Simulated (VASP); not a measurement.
Here is a VASP 6.6.1 calculation.

File INCAR:

```
PREC = Accurate
ENCUT = 520
EDIFF = 1E-6
ISMEAR = 0
SIGMA = 0.1
LREAL = False
LASPH = True
NELM = 80
ALGO = Normal
ISIF = 2
LWAVE = False
LCHARG = False
GGA = PS
NBANDS = 36
```

The input KPOINTS:

```
regular mesh
0
Gamma
  6 6 4
```

Contents of POSCAR:

```
Ge
1.0
    1.8736515591     -5.4642347147      0.0000000000
    1.8736515591      5.4642347147      0.0000000000
    0.0000000000      0.0000000000      4.3220870608
Ge
4
Direct
    0.1118882150      0.8881117850      0.9439421198
    0.6118882150      0.3881117850      0.5560578802
    0.8881117850      0.1118882150      0.0560578802
    0.3881117850      0.6118882150      0.4439421198
```

Potentials or basis: VASP PAW PBE potentials, release 64 (Ge_d).

The run is started by

```sh
$ cat potpaw_PBE.64/Ge_d/POTCAR > POTCAR
$ mpirun -np 1 vasp_std > vasp.out
```

Task: Predict the largest force.

Result: 0.814 eV/Å.

Task: What does it give for the band gap on the k mesh?

Result: Zero (bands 28 and 29 overlap by 2.17 eV).

Task: Estimate the pressure.

Result: -2.1 GPa.

Stress tensor (GPa, compression positive):
```
-2.39  0.00  0.00
 0.00 -1.09  0.00
 0.00  0.00 -2.91
```

Caveat: the k points lie up to 0.36 Å⁻¹ apart, too coarse for converged energies and pressures of a metal; the PAW data sets were made with another functional, which shifts forces and pressure a little.

The PBEsol single point behind this (4 atoms in its input) took 58 s on one MPI rank of Intel Xeon 6975P-C (Granite Rapids). The host was shared with other jobs.
